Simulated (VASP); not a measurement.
# V2I: single point with r2SCAN

V2I:

```
V I
1.0
     4.23563    0.00000    0.00000
    -2.11781    3.66816    0.00000
     0.00000    0.00000    3.37637
V I
2 1
Direct
  0.33333 0.66667 0.50000
  0.66667 0.33333 0.50000
  0.00000 0.00000 0.00000
```

| Property | Result |
| --- | --- |
| Program | VASP 6.6.1 |
| Task | single point |
| Functional | r2SCAN |
| Potentials or basis | VASP PAW PBE potentials, release 64 (V_sv, I) |
| Cutoff | 520 eV |
| k mesh | 12 × 12 × 14 |
| Occupations | gaussian, width 0.1 eV |
| Spin | no spin polarisation |
| Dipole correction | no |
| Further INCAR settings | ALGO = Normal; EDIFF = 1e-06; NBANDS = 24 |

```yaml
Pressure: 0.3 GPa
Band_gap_on_the_k_mesh: zero (an odd number of electrons rules out a gap without spin polarisation)
```

Stress tensor (GPa, compression positive):
```
0.43 0.00 0.00
0.00 0.43 0.00
0.00 0.00 0.06
```

Levels at points of the mesh, in eV from the Fermi level:
```tsv
k point	band 14	band 15	band 16	band 17	band 18	band 19
(0.00, 0.00, 0.00)	-0.87	-0.44	-0.44	-0.12	-0.12	0.19
(0.50, 0.00, 0.00)	-1.10	-1.08	-0.66	-0.62	1.14	1.96
(0.00, 0.00, 0.50)	-1.84	-1.08	-1.08	0.14	0.14	0.46
(0.50, 0.00, 0.50)	-1.34	-1.13	-0.47	1.62	1.73	1.86
```

It took 12 min on 1 thread of Oxide Virtual Turin-like Processor, with other jobs on the host, peak memory 0.27 GiB.

Caveat: the PAW data sets were made with another functional, which shifts forces and pressure a little; spin-orbit coupling is left out, which moves the levels of the heavy elements; an odd number of electrons without spin polarisation forces a metal; a magnetic or distorted state may lie lower; the run has no spin polarisation.
